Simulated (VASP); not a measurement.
# Ge (Fd-3m) in VASP: notebook

The runs below take Ge through single point, relaxation of cell and atoms, with PBEsol, r2SCAN.

Program: VASP 6.6.1. These are calculated values, not measurements. Logs are shortened: lines on timing, memory, paths and dates and some standing lists are left out, and cuts for length are marked.

### 1 The cell of the first run

Symmetry: Fd-3m, No. 227, cubic system. The conventional cell has a = 5.676 Å, b = 5.676 Å, c = 5.676 Å, α = 90.00°, β = 90.00°, γ = 90.00°. Within 3.2 Å of Ge (site symmetry -43m) lie 4 Ge at 2.46 Å.

### 2 Single point, PBEsol

Contents of INCAR:

```
SYSTEM = Ge
PREC = Accurate
ENCUT = 500
EDIFF = 1E-6
ISMEAR = 0
SIGMA = 0.1
LREAL = .False.
LASPH = .True.
NELM = 120
ALGO = Normal
ISIF = 2
LWAVE = .False.
LCHARG = .True.
GGA = PS
LELF = .True.
LVHAR = .True.
NBANDS = 21
GGA_COMPAT = .False.
```

Contents of KPOINTS:

```
Automatic mesh
0
Gamma
  12 12 12
  0 0 0
```

Contents of POSCAR:

```
Ge
1.0
    0.0000000000      2.8378582421      2.8378582421
    2.8378582421      0.0000000000      2.8378582421
    2.8378582421      2.8378582421      0.0000000000
Ge
2
Direct
    0.0000000000      0.0000000000      0.0000000000
    0.2500000000      0.2500000000      0.2500000000
```

Potentials or basis: VASP PAW PBE potentials, release 64 (Ge_d).

Started as:

```
$ cat potpaw_PBE.64/Ge_d/POTCAR > POTCAR
$ mpirun -np 1 vasp_std > vasp.out
```

OUTCAR:

```text
SYSTEM = Ge
   PREC = Accurate
   ENCUT = 500
   EDIFF = 1E-6
   ISMEAR = 0
   LREAL = .False.
   LASPH = .True.
   NELM = 120
   ISIF = 2
   GGA = PS

 ion  position               nearest neighbor table
   1  0.000  0.000  0.000-   2 2.46   2 2.46   2 2.46   2 2.46
   2  0.250  0.250  0.250-   1 2.46   1 2.46   1 2.46   1 2.46

  LATTYP: Found a face centered cubic cell.
 ALAT       =     5.6757164842

  Lattice vectors:

 A1 = (   0.0000000000,   2.8378582421,   2.8378582421)
 A2 = (   2.8378582421,   0.0000000000,   2.8378582421)
 A3 = (   2.8378582421,   2.8378582421,   0.0000000000)

Analysis of symmetry for initial positions (statically):
=====================================================================
 Subroutine PRICEL returns:
 Original cell was already a primitive cell.

 Routine SETGRP: Setting up the symmetry group for a
 face centered cubic supercell.

 Subroutine GETGRP returns: Found 48 space group operations
 (whereof 24 operations were pure point group operations)
 out of a pool of 48 trial point group operations.

The static configuration has the point symmetry T_d .
 The point group associated with its full space group is O_h .

Analysis of symmetry for dynamics (positions and initial velocities):
=====================================================================
 Subroutine PRICEL returns:
 Original cell was already a primitive cell.

 Routine SETGRP: Setting up the symmetry group for a
 face centered cubic supercell.

 Subroutine GETGRP returns: Found 48 space group operations
 (whereof 24 operations were pure point group operations)
 out of a pool of 48 trial point group operations.

The dynamic configuration has the point symmetry T_d .
 The point group associated with its full space group is O_h .

 Subroutine INISYM returns: Found 48 space group operations
 (whereof 24 operations are pure point group operations),
 and found     1 'primitive' translations

----------------------------------------------------------------------------------------

                                     Primitive cell

  volume of cell :      45.7090

  direct lattice vectors                    reciprocal lattice vectors
     0.000000000  2.837858242  2.837858242    -0.176189209  0.176189209  0.176189209
     2.837858242  0.000000000  2.837858242     0.176189209 -0.176189209  0.176189209
     2.837858242  2.837858242  0.000000000     0.176189209  0.176189209 -0.176189209

  length of vectors
     4.013337614  4.013337614  4.013337614     0.305168662  0.305168662  0.305168662

  position of ions in fractional coordinates (direct lattice)
[... 79 lines left out ...]
   EDIFF  = 0.1E-05   stopping-criterion for ELM
   LREAL  =      F    real-space projection
   EDIFFG = 0.1E-04   stopping-criterion for IOM
   NSW    =      0    number of steps for IOM
   IBRION =     -1    ionic relax: 0-MD 1-quasi-New 2-CG
   NFREE  =      0    steps in history (QN), initial steepest desc. (CG)
   ISIF   =      2    stress and relaxation
   ISYM   =      2    0-nonsym 1-usesym 2-fastsym
   POTIM  = 0.5000    time-step for ionic-motion
   TEBEG  =    0.0;   TEEND  =   0.0 temperature during run
   PSTRESS=    0.0 pullay stress
   NELECT =      28.0000    total number of electrons
   NUPDOWN=      -1.0000    fix difference up-down
   EMIN   =  10.00;   EMAX   =-10.00  energy-range for DOS
   EFERMI =   0.00;   METHOD = LEGACY
   ISMEAR =     0;   SIGMA  =   0.10  broadening in eV -4-tet -1-fermi 0-gaus
   EFERMI_NEDOS =   21; number of points for ismear=-14 and -15
   IALGO  =     38    algorithm
   IMIX   =      4    mixing-type and parameters
     AMIX     =   0.40;   BMIX     =  1.00
     AMIX_MAG =   1.60;   BMIX_MAG =  1.00
  volume/ion in A,a.u.               =      22.85       154.23
  Fermi-wavevector in a.u.,A,eV,Ry     =   1.390359  2.627397 26.301380  1.933097
  Thomas-Fermi vector in A             =   2.514301
   LORBIT       =      0    0 simple, 1 ext, 2 COOP (PROOUT), +10 PAW based schemes
   GGA     = PS    functional components
   LHFCALC =     F    Hartree Fock is set to
   AEXX    =    0.0000 exact exchange contribution
   IVDW    =     0    specifies the selected vdW correction
   LEPSILON=     F    determine dielectric tensor
   LRPA    =     F    only Hartree local field effects (RPA)
 non-spin polarized calculation
 Gauss-broadening in eV      SIGMA  =   0.10
  energy-cutoff  :      500.00
  volume of cell :       45.71
 maximum number of plane-waves:      1211
 NGX is ok and might be reduce to    30
   NGX = 15   NGY = 15   NGZ = 15

 number of electron      28.0000014 magnetization

 Free energy of the ion-electron system (eV)
  ---------------------------------------------------
  ext. energy  EPLUGINS =         0.00000000
  ---------------------------------------------------
  free energy    TOTEN  =        -9.87352323 eV

  energy without entropy =       -9.87327160  energy(sigma->0) =       -9.87339742

 E-fermi :   4.7782     XC(G=0): -10.0840

 val. band max:        4.7693584547   @ k =   0.0000   0.0000   0.0000
 cond. band min:       4.8632679725   @ k =   0.5000   0.0000   0.0000
 fundamental gap:      0.0939095178
 Fermi energy:         4.7781506947

 k-point     1 :       0.0000    0.0000    0.0000
  band No.  band energies     occupation
      1     -19.9798      2.00000
      2     -19.9798      2.00000
      3     -19.9798      2.00000
      4     -19.9438      2.00000
      5     -19.9438      2.00000
      6     -19.7368      2.00000
[... 565 lines left out ...]
     20      14.3695      0.00000
     21      14.9443      0.00000

 [... further k-points ...]

------------------------ aborting loop because EDIFF is reached ----------------------------------------

  FORCE on cell =-STRESS in cart. coord.  units (eV):
  Direction    XX          YY          ZZ          XY          YZ          ZX
  --------------------------------------------------------------------------------------
  -------------------------------------------------------------------------------------
  Total       -0.1375241     -0.1375241     -0.1375241      0.0000000      0.0000000      0.0000000
  in kB       -4.8204455     -4.8204455     -4.8204455      0.0000000      0.0000000      0.0000000
  external PRESSURE =      -4.8204455 kB  Pullay stress =       0.0000000 kB

 VOLUME and BASIS-vectors are now :
 -----------------------------------------------------------------------------
  energy-cutoff  :      500.00
  volume of cell :       45.71
      direct lattice vectors                 reciprocal lattice vectors
     0.000000000  2.837858242  2.837858242    -0.176189209  0.176189209  0.176189209
     2.837858242  0.000000000  2.837858242     0.176189209 -0.176189209  0.176189209
     2.837858242  2.837858242  0.000000000     0.176189209  0.176189209 -0.176189209

 POSITION                                       TOTAL-FORCE (eV/Angst)
 -----------------------------------------------------------------------------------
      0.00000      0.00000      0.00000         0.000000     -0.000000      0.000000
      1.41893      1.41893      1.41893        -0.000000      0.000000     -0.000000
 -----------------------------------------------------------------------------------
    total drift:                                0.000000      0.000000      0.000000

  FREE ENERGIE OF THE ION-ELECTRON SYSTEM (eV)
  ---------------------------------------------------
  free  energy   TOTEN  =        -9.8735232348 eV

  energy  without entropy=       -9.8732715965  energy(sigma->0) =       -9.87339742
```

stdout:

```text
POSCAR found type information on POSCAR Ge
 POSCAR found :  1 types and       2 ions
 scaLAPACK will be used
 -----------------------------------------------------------------------------
|                                                                             |
|                                                                             |
|     You enforced a specific xc type in the INCAR file but a different       |
|     I HOPE YOU KNOW WHAT YOU ARE DOING!                                     |
|                                                                             |
 -----------------------------------------------------------------------------

 LDA part: xc-table for (Slater+PW92), standard interpolation
 POSCAR, INCAR and KPOINTS ok, starting setup
 FFT: planning ... GRIDC
 FFT: planning ... GRID_SOFT
 FFT: planning ... GRID
 WAVECAR not read
 entering main loop
```

Run time: 1.7 min. Hardware: 1 thread of Intel Xeon 8259CL, shared host; peak memory 0.2 GiB.

What came out:

| Item | Value |
| --- | --- |
| Free energy | -9.8735 eV |
| Pressure | -0.5 GPa |
| Band gap on the k mesh | zero (filled and empty bands touch) |

Caveat: the PAW data sets were made with another functional, which shifts forces and pressure a little.

### 3 Single point, r2SCAN

POSCAR is that of step 2.

Contents of INCAR.step1:

```
SYSTEM = Ge
PREC = Accurate ; ENCUT = 550
ISMEAR = 0 ; SIGMA = 0.1
LREAL = .FALSE. ; LASPH = .TRUE.
NELM = 120 ; NBANDS = 21
GGA = PE ; ALGO = Normal
EDIFF = 1E-5 ; LWAVE = .TRUE.
LCHARG = .FALSE. ; GGA_COMPAT = .FALSE.
```

Contents of INCAR.step2:

```
SYSTEM = Ge
PREC = Accurate ; ENCUT = 550
EDIFF = 1E-6 ; ISMEAR = 0
SIGMA = 0.1 ; LREAL = .FALSE.
LASPH = .TRUE. ; NELM = 120
ALGO = Normal ; ISIF = 2
LWAVE = .FALSE. ; LCHARG = .FALSE.
METAGGA = R2SCAN ; LMIXTAU = .TRUE.
NBANDS = 21 ; ISTART = 1
GGA_COMPAT = .FALSE.
```

Contents of KPOINTS:

```
regular mesh
0
G
  12 12 12
  0 0 0
```

Potentials or basis: VASP PAW PBE potentials, release 64 (Ge_d).

Started as:

```
$ cat potpaw_PBE.64/Ge_d/POTCAR > POTCAR
$ cp INCAR.step1 INCAR
$ mpirun -np 1 vasp_std > vasp.out
$ cp INCAR.step2 INCAR
$ mpirun -np 1 vasp_std > vasp.out
```

Run time: 3.2 min. Hardware: 1 thread of Intel Xeon 8259CL, shared host; peak memory 0.22 GiB.

Results (log left out):

```
Free energy            : -27.7451 eV
Pressure               : 0.1 GPa
Band gap on the k mesh : 0.31 eV, direct
```

Levels at points of the mesh, in eV from the valence-band top:
| k point | band 11 | band 12 | band 13 | band 14 | band 15 | band 16 | band 17 | band 18 |
| --- | --- | --- | --- | --- | --- | --- | --- | --- |
| (0.00, 0.00, 0.00) | -13.23 | 0.00 | 0.00 | 0.00 | 0.31 | 2.71 | 2.71 | 2.71 |
| (0.50, 0.00, 0.00) | -11.06 | -7.82 | -1.47 | -1.47 | 0.41 | 3.99 | 3.99 | 7.65 |
| (0.50, 0.50, 0.00) | -9.18 | -9.18 | -3.19 | -3.19 | 0.98 | 0.98 | 10.02 | 10.02 |

Caveat: the PAW data sets were made with another functional, which shifts forces and pressure a little.

### 4 Relaxation of cell and atoms, PBEsol

Contents of INCAR:

```
PREC     = Accurate       # precision mode
ENCUT    = 500            # plane-wave cutoff, eV
EDIFF    = 1E-7           # SCF threshold, eV
ISMEAR   = 0              # smearing method
SIGMA    = 0.1            # smearing width, eV
LREAL    = F              # projectors in reciprocal space
LASPH    = T              # aspherical terms in the spheres
NELM     = 120            # most SCF steps
ALGO     = Normal         # electronic algorithm
ISIF     = 3              # what is computed and relaxed
LWAVE    = F              # write WAVECAR
LCHARG   = F              # write CHGCAR
GGA      = PS             # functional
IBRION   = 2              # ionic algorithm
NSW      = 100            # ionic steps
EDIFFG   = -0.005         # ionic threshold
GGA_COMPAT= F            
NELMIN   = 4
```

Contents of KPOINTS:

```
regular mesh
0
Gamma
  12 12 12
```

POSCAR is that of step 3.

Started as:

```
$ cat potpaw_PBE.64/Ge_d/POTCAR > POTCAR
$ mpirun -np 1 vasp_std > vasp.out
```

Run time: 2.8 min. Hardware: 1 thread of Intel Xeon 8259CL, shared host; peak memory 0.2 GiB.

Results (log left out):

* Free energy: -9.8736 eV
* Relaxed volume: 22.81 Å³/atom
* Relaxed cell: a = 4.011 Å, b = 4.011 Å, c = 4.011 Å, α = 60.00°, β = 60.00°, γ = 60.00°
* Space group after relaxing (to 0.05 Å): Fd-3m (No. 227)
* Energy gained by relaxing: 0.0 meV/atom
* Ionic steps: 3
* Pressure after relaxing: 0.0 GPa
* Band gap on the k mesh: zero (filled and empty bands touch)

Final structure:
```yaml
crystal:
  lattice:
    - [0.00000, 2.83614, 2.83614]
    - [2.83614, 0.00000, 2.83614]
    - [2.83614, 2.83614, 0.00000]
  atoms:
    - { symbol: Ge, position: [0.00000, 0.00000, 0.00000] }
    - { symbol: Ge, position: [0.25000, 0.25000, 0.25000] }
```

Levels at points of the mesh, in eV from the Fermi level:
```csv
k point,band 11,band 12,band 13,band 14,band 15,band 16,band 17,band 18
"(0.00, 0.00, 0.00)",-12.75,-0.09,-0.01,-0.01,-0.01,2.52,2.52,2.52
"(0.50, 0.00, 0.00)",-10.67,-7.60,-1.41,-1.41,0.09,3.70,3.70,6.95
"(0.50, 0.50, 0.00)",-8.88,-8.88,-3.07,-3.07,0.66,0.66,9.42,9.42
```

Caveat: the PAW data sets were made with another functional, which shifts forces and pressure a little.

### 5 Single point, PBEsol, non-collinear spin, zero start, spin-orbit coupling

Contents of INCAR:

```
PREC = Accurate
ENCUT = 500
EDIFF = 1E-6
ISMEAR = 0
SIGMA = 0.1
LREAL = False
LASPH = True
NELM = 200
ALGO = Normal
ISIF = 2
LWAVE = False
LCHARG = False
LNONCOLLINEAR = True
MAGMOM = 0 0 0 0 0 0
LORBIT = 11
LSORBIT = True
GGA_COMPAT = False
LORBMOM = True
GGA = PS
NBANDS = 40
```

Contents of KPOINTS:

```
Automatic mesh
0
Gamma
  12 12 12
```

POSCAR is that of step 4.

Started as:

```
$ cat potpaw_PBE.64/Ge_d/POTCAR > POTCAR
$ mpirun -np 1 vasp_ncl > vasp.out
```

It took 6.3 min on 1 thread of Intel Xeon 8259CL, shared host; peak memory 0.37 GiB.

It converged, with:

```
Free energy                                           : -9.8919 eV
Pressure                                              : -0.2 GPa
Net moment                                            : 0.00 μB per cell
Valence electrons inside the program's atomic spheres : Ge 12.40
```

Moments on the atoms (μB; x, y, z):
```
Ge  0.00 0.00 0.00
Ge  0.00 0.00 0.00
```

Caveat: the PAW data sets were made with another functional, which shifts forces and pressure a little.

### 6 Overview

| task | level | spin | cell | cutoff (eV) | gap on the mesh (eV) | pressure (GPa) |
| --- | --- | --- | --- | --- | --- | --- |
| single point | PBEsol | off | as given | 500 | none | -0.5 |
| single point | r2SCAN | off | as given | 550 | 0.31 | 0.1 |
| relaxation of cell and atoms | PBEsol | off | relaxed | 500 | none | 0.0 |
| single point | PBEsol | non-collinear, zero start, SOC | as given | 500 | - | -0.2 |

Alike in all rows: potentials or basis VASP PAW PBE potentials, release 64 (Ge_d); k mesh 12 × 12 × 12; smearing gaussian 0.1 eV.

The pressure there spans -0.5 GPa (PBEsol) to 0.1 GPa (r2SCAN); a positive pressure means that this level wants a larger cell, a negative one a smaller.

Caveats: the PAW data sets were made with another functional, which shifts forces and pressure a little.

Absolute energies hang on the potentials; compare differences alone.
